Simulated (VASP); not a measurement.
# Rh (Fm-3m) in VASP: elastic constants with PBEsol

Aim: the elastic constants of Rh with PBEsol.

All numbers are computed with VASP 6.6.1; they aren't measurements. Logs are shortened: lines on timing, memory, paths and dates and some standing lists are left out, and cuts for length are marked.

### Step 1. The cell of the first run

Symmetry: Fm-3m, No. 225, cubic system. The conventional cell has a = 3.742 Å, b = 3.742 Å, c = 3.742 Å, α = 90.00°, β = 90.00°, γ = 90.00°. Within 3.5 Å of Rh (site symmetry m-3m) lie 12 Rh at 2.65 Å.

### Step 2. Elastic constants, PBEsol

INCAR

```
SYSTEM = Rh
ALGO = Normal
EDIFF = 1E-8
ENCUT = 600
GGA = PS
IBRION = 6
ISIF = 3
ISMEAR = -1
LASPH = .True.
LCHARG = .False.
LREAL = .False.
LWAVE = .False.
NBANDS = 14
NELM = 80
NFREE = 2
NSW = 1
POTIM = 0.015
PREC = Accurate
SIGMA = 0.1
```

KPOINTS

```
k-points
0
Gamma
  28 28 28
  0 0 0
```

POSCAR

```
Rh
1.0
    0.0000000000      1.8711181935      1.8711181935
    1.8711181935      0.0000000000      1.8711181935
    1.8711181935      1.8711181935      0.0000000000
Rh
1
Direct
    0.0000000000      0.0000000000      0.0000000000
```

Potentials or basis: VASP PAW PBE potentials, release 64 (Rh_pv).

Run with:

```console
> cat potpaw_PBE.64/Rh_pv/POTCAR > POTCAR
> mpirun -np 1 vasp_std > vasp.out
```

OUTCAR:

```text
SYSTEM = Rh
   EDIFF = 1E-8
   ENCUT = 600
   GGA = PS
   IBRION = 6
   ISIF = 3
   ISMEAR = -1
   LASPH = .True.
   LREAL = .False.
   NELM = 80
   NFREE = 2
   NSW = 1
   POTIM = 0.015
   PREC = Accurate

 ion  position               nearest neighbor table
   1  0.000  0.000  0.000-

  LATTYP: Found a face centered cubic cell.
 ALAT       =     3.7422363870

  Lattice vectors:

 A1 = (   0.0000000000,   1.8711181935,   1.8711181935)
 A2 = (   1.8711181935,   0.0000000000,   1.8711181935)
 A3 = (   1.8711181935,   1.8711181935,   0.0000000000)

Analysis of symmetry for initial positions (statically):
=====================================================================
 Subroutine PRICEL returns:
 Original cell was already a primitive cell.

 Routine SETGRP: Setting up the symmetry group for a
 face centered cubic supercell.

 Subroutine GETGRP returns: Found 48 space group operations
 (whereof 48 operations were pure point group operations)
 out of a pool of 48 trial point group operations.

The static configuration has the point symmetry O_h .

Analysis of symmetry for dynamics (positions and initial velocities):
=====================================================================
 Subroutine PRICEL returns:
 Original cell was already a primitive cell.

 Routine SETGRP: Setting up the symmetry group for a
 face centered cubic supercell.

 Subroutine GETGRP returns: Found 48 space group operations
 (whereof 48 operations were pure point group operations)
 out of a pool of 48 trial point group operations.

The dynamic configuration has the point symmetry O_h .

 Subroutine INISYM returns: Found 48 space group operations
 (whereof 48 operations are pure point group operations),
 and found     1 'primitive' translations

----------------------------------------------------------------------------------------
[... 342 lines left out ...]
      7       9.3286      2.00000
      8      11.6069      1.99995
      9      11.6069      1.99995
     10      28.5484      0.00000
     11      32.8964      0.00000
     12      34.2769      0.00000
     13      34.2769      0.00000
     14      34.2769      0.00000
[... 377 lines left out ...]
      1     -34.3536      2.00000
      2     -33.8452      2.00000
      3     -33.8335      2.00000
      4       6.3227      2.00000
      5       9.5513      2.00000
      6       9.6398      2.00000
      7       9.9074      2.00000
      8      12.1451      1.98818
      9      12.4016      1.85651
     10      26.2529      0.00000
     11      29.8122      0.00000
     12      32.8990      0.00000
     13      36.4525      0.00000
     14      37.6815      0.00000

 [... further k-points ...]

------------------------ aborting loop because EDIFF is reached ----------------------------------------

  FORCE on cell =-STRESS in cart. coord.  units (eV):
  Direction    XX          YY          ZZ          XY          YZ          ZX
  --------------------------------------------------------------------------------------
  -------------------------------------------------------------------------------------
  Total        0.7999814      0.7999814      0.7999814     -0.0000000     -0.0000000     -0.0000000
  in kB       97.8265611     97.8265611     97.8265611     -0.0000000     -0.0000000     -0.0000000
  external PRESSURE =      97.8265611 kB  Pullay stress =       0.0000000 kB
[... 16 lines left out ...]
  FREE ENERGIE OF THE ION-ELECTRON SYSTEM (eV)
  ---------------------------------------------------
  free  energy   TOTEN  =        -8.1465222060 eV

  energy  without entropy=       -8.1063329512  energy(sigma->0) =       -8.12642758

 INTERNAL STRAIN TENSORS FROM STRAINED CELLS
 ============================================

 INTERNAL STRAIN TENSOR FOR ION    1 for displacements in x,y,z  (eV/Angst):
          X           Y           Z          XY          YZ          ZX
  --------------------------------------------------------------------------------
  x     0.00000     0.00000    -0.00000    -0.00000     0.00000    -0.00000
  y    -0.00000    -0.00000    -0.00000    -0.00000     0.00000     0.00000
  z    -0.00000     0.00000     0.00000    -0.00000    -0.00000     0.00000

 INTERNAL STRAIN TENSORS FROM DISPLACED ATOMS
 ============================================

 INTERNAL STRAIN TENSOR FOR ION    1 for displacements in x,y,z  (eV/Angst):
          X           Y           Z          XY          YZ          ZX
  --------------------------------------------------------------------------------
  x     0.00000     0.00000     0.00000     0.00000     0.00000     0.00000
  y     0.00000     0.00000     0.00000     0.00000     0.00000     0.00000
  z     0.00000     0.00000     0.00000     0.00000     0.00000     0.00000

 Eigenvectors and eigenvalues of the dynamical matrix
 ----------------------------------------------------

   1 f  =    0.000000 THz     0.000000 2PiTHz    0.000000 cm-1     0.000000 meV
             X         Y         Z           dx          dy          dz
      0.000000  0.000000  0.000000     0.724138   -0.689655    0.000000

   2 f  =    0.000000 THz     0.000000 2PiTHz    0.000000 cm-1     0.000000 meV
             X         Y         Z           dx          dy          dz
      0.000000  0.000000  0.000000    -0.689655   -0.724138    0.000000

   3 f  =    0.000000 THz     0.000000 2PiTHz    0.000000 cm-1     0.000000 meV
             X         Y         Z           dx          dy          dz
      0.000000  0.000000  0.000000     0.000000    0.000000    1.000000

--------------------------------------------------------------------------------------------------------

 ELASTIC MODULI CONTR FROM IONIC RELAXATION (kBar)
 Direction    XX          YY          ZZ          XY          YZ          ZX
 --------------------------------------------------------------------------------
 XX           0.0000      0.0000      0.0000      0.0000      0.0000      0.0000
 YY           0.0000      0.0000      0.0000      0.0000      0.0000      0.0000
 ZZ           0.0000      0.0000      0.0000      0.0000      0.0000      0.0000
 XY           0.0000      0.0000      0.0000      0.0000      0.0000      0.0000
 YZ           0.0000      0.0000      0.0000      0.0000      0.0000      0.0000
 ZX           0.0000      0.0000      0.0000      0.0000      0.0000      0.0000
 --------------------------------------------------------------------------------

 TOTAL ELASTIC MODULI (kBar)
 Direction    XX          YY          ZZ          XY          YZ          ZX
 --------------------------------------------------------------------------------
 XX        5226.1200   2398.1190   2398.1190      0.0000      0.0000     -0.0000
 YY        2398.1190   5226.1200   2398.1190      0.0000      0.0000     -0.0000
 ZZ        2398.1190   2398.1190   5226.1200      0.0000     -0.0000     -0.0000
 XY           0.0000      0.0000      0.0000   2360.7085     -0.0000      0.0000
 YZ           0.0000      0.0000     -0.0000     -0.0000   2360.7085      0.0000
 ZX          -0.0000     -0.0000     -0.0000      0.0000      0.0000   2360.7085
 --------------------------------------------------------------------------------
```

It took 2 h on 1 thread of Oxide Virtual Turin-like, shared host; peak memory 1.9 GiB.

Results:

```
Elastic constants C11, C12, C44 : 532, 250, 236 GPa
Voigt bulk modulus              : 344 GPa
```

Elastic tensor in Voigt notation (GPa, in the Cartesian axes of the cell as first typed):
```
532 250 250   0   0   0
250 532 250   0   0   0
250 250 532   0   0   0
  0   0   0 236   0   0
  0   0   0   0 236   0
  0   0   0   0   0 236
```

Clamped-ion elastic tensor (GPa):
```
532 250 250   0   0   0
250 532 250   0   0   0
250 250 532   0   0   0
  0   0   0 236   0   0
  0   0   0   0 236   0
  0   0   0   0   0 236
```

On the elastic constants: the cell is under a pressure of 9.8 GPa, the mean of the first three numbers on OUTCAR's first "in kB" line. That line isn't among those quoted here. By convention, VASP's IBRION = 6 tables give the curvature of the energy in logarithmic strain, while the moduli and stability follow from the slopes of stress against strain. In a stressed cell the two differ by the pressure in the nine constants of the upper-left block (C11, C12, …, C33). So 9.8 GPa was added to those nine, and the others, such as C44, are unchanged. That makes C11 532 GPa in place of 523, and the Voigt bulk modulus 344 GPa in place of 334. The table in the OUTCAR excerpt is as VASP printed it.

Caveat: the cell is under stress, which shifts elastic constants; the PAW data sets were made with another functional, which shifts forces and pressure a little.
